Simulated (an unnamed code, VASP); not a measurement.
**V2Si: VASP beside the unnamed code**

```
V Si
1.0
     0.00000    2.66868    2.66868
     2.66868    0.00000    2.66868
     2.66868    2.66868    0.00000
V Si
2 1
Direct
  0.25000 0.25000 0.25000
  0.75000 0.75000 0.75000
  0.00000 0.00000 0.00000
```

Change from the starting cell: species swapped into the PIr2 type (Fm-3m, No. 225).

Alike in both runs: task relaxation of cell and atoms; functional PBE; k mesh 6 × 6 × 6; occupations gaussian, width 0.1 eV; collinear spin.

```csv
,VASP,unnamed code
version,VASP 6.6.1,unnamed code
potentials or method,"VASP PAW PBE potentials, release 64 (V_sv, Si), cutoff 600 eV","scalar-relativistic, plane waves, PAW"
valence electrons in the cell,30,30
```

```tsv
	VASP	unnamed code	unnamed code less VASP
gap on the k mesh at the Fermi level, each at its own relaxed structure (eV)	none	none	-
net moment per atom (μB)	0.00	0.12	+0.120
size of the moment on the site where the two differ most (μB)	0.00	0.15	+0.147
relaxed volume (Å³/atom)	15.37	15.29	-0.074
relaxed length of the cell vector where the two differ most in proportion (Å)	4.025	4.018	-0.0065
```

The net moments are unlike, so the other rows may belong to different states. Site moments also hang on the region over which each program counts them. A gap of «none» marks a metal or a gap that the smearing closes. The unnamed code's warnings: seeded moment not kept.

Noted on VASP's run: the volume moved by over 15 %.

Run times:

- unnamed code: 7 s of wall time on 1 thread of an Intel Xeon Platinum 8581C (Emerald Rapids), started by `dft run input.yaml --threads 1 --pin off --max-ram 2560MiB --backend cpu --events-out ev --progress --plain --runs-dir out`.

Each run was timed once on a host shared with other jobs, which can slow it. The unnamed code's time covers its whole relaxation, of 5 steps. The unnamed code was a development build.
